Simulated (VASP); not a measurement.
Wanted: the native input for a VASP 6.6.1 run.

* Task: single point
* Functional: PBE
* Potentials or basis: VASP PAW PBE potentials, release 64 (Co)
* Cutoff: 520 eV
* k mesh: 1 × 1 × 1
* Occupations: fermi-dirac, width 0.1 eV
* Spin: collinear spin, ferromagnetic start
* Starting moments: [3.3] μB
* Dipole correction: no
* Further INCAR settings: ALGO = Normal; EDIFF = 1e-06; NBANDS = 14

The structure of Co lies in POSCAR:

```
Co
1.0
    8.5000000000      0.0000000000      0.0000000000
    0.0000000000      8.5000000000      0.0000000000
    0.0000000000      0.0000000000      8.5000000000
Co
1
Direct
    0.0000000000      0.0000000000      0.0000000000
```

These files were run (other wordings do the same):

INCAR

```
PREC = Accurate ; ENCUT = 520
EDIFF = 1E-6 ; ISMEAR = -1
SIGMA = 0.1 ; LREAL = F
LASPH = T ; NELM = 200
ALGO = Normal ; ISIF = 2
LWAVE = F ; LCHARG = F
ISPIN = 2 ; MAGMOM = 3.3
LORBIT = 11 ; LMAXMIX = 4
GGA = PE ; NBANDS = 14
GGA_COMPAT = F
```

KPOINTS

```
regular mesh
0
Gamma
  1 1 1
```

Potentials or basis: VASP PAW PBE potentials, release 64 (Co).

Run with:

```sh
$ cat potpaw_PBE.64/Co/POTCAR > POTCAR
$ mpirun -np 1 vasp_gam > vasp.out
```

It gave:

```json
{"Gap between the frontier levels": "zero (filled and empty bands touch)", "Net moment": "3.00 μB per cell", "Site moments": "Co +2.48 μB", "Valence electrons inside the program's atomic spheres": "Co 7.61"}
```

Run time: 72 s on 1 thread of AMD EPYC 7R43 64-Core Processor (Zen 3), with other jobs on the host, peak memory 0.66 GiB.
